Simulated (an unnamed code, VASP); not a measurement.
Ga3Se: VASP beside the unnamed code

Contents of INCAR:

```
SYSTEM = Ga3Se
ALGO = Normal
EDIFF = 1E-6
ENCUT = 500
GGA = PE
GGA_COMPAT = .False.
ISIF = 2
ISMEAR = -1
IVDW = 12
LASPH = .True.
LCHARG = .False.
LREAL = .False.
LWAVE = .False.
NBANDS = 30
NELM = 120
PREC = Accurate
SIGMA = 0.1
```

Contents of KPOINTS:

```
k-points
0
Gamma
  4 4 4
  0 0 0
```

POSCAR

```
Ga3Se
1.0
    4.3340623905      0.0021763606      0.0006189649
    0.0021763606      4.4726107040     -0.0006688815
    0.0006189649     -0.0006688815      4.3706512051
Ga Se
3 1
Direct
    0.0008500000      0.5021400000      0.4971400000
    0.5029800000      0.0005700000      0.5061300000
    0.5008500000      0.4974000000      0.0063700000
    0.9934600000      0.0000500000      0.9935300000
```

Input for the unnamed code:

```yaml
crystal:
  lattice:
    - [4.3340623905290565, 0.002176360594233847, 0.0006189649396444887]
    - [0.002176360594233847, 4.47261070395464, -0.0006688814670351732]
    - [0.0006189649396444887, -0.0006688814670351732, 4.370651205106428]
  atoms:
    - { symbol: Ga, position: [0.00085, 0.50214, 0.49714] }
    - { symbol: Ga, position: [0.50298, 0.00057, 0.50613] }
    - { symbol: Ga, position: [0.50085, 0.4974, 0.00637] }
    - { symbol: Se, position: [0.99346, 5.0e-05, 0.99353] }
basis:
  ecutwfc: 540.0
  xc_grid: 2
kpoints:
  mp_grid:
    grid: [4, 4, 4]
hamiltonian:
  xc: pbe
  dispersion: d3bj
scf:
  convergence:
    dr2_threshold: 1.0e-09
  occupations:
    method: fermi_dirac
    width: 0.1
output:
  forces: true
  stress: true
```

Alike in both runs: task single point; functional PBE; dispersion D3(BJ); k mesh 4 × 4 × 4; occupations fermi-dirac, width 0.1 eV; no spin polarisation.

|  | VASP | unnamed code |
| --- | --- | --- |
| version | VASP 6.6.1 | unnamed code |
| potentials or method | VASP PAW PBE potentials, release 64 (Ga_d, Se), cutoff 500 eV | plane waves, PAW |
| valence electrons in the cell | 45 | 55 |

|  | VASP | unnamed code | unnamed code less VASP |
| --- | --- | --- | --- |
| pressure (GPa) | -1.4 | -1.4 | -0.05 |
| rms of the force components (eV/Å) | 0.017 | 0.017 | -0.0005 |

Atom by atom the forces differ by 0.001 eV/Å (rms over components). VASP's potentials hold 45 valence electrons a cell and the unnamed code's 55, so a difference there can come from the potentials and not from the codes. The unnamed code's warnings: stress scf threshold loose.

The k mesh is coarse, so the values compare programs but aren't converged.
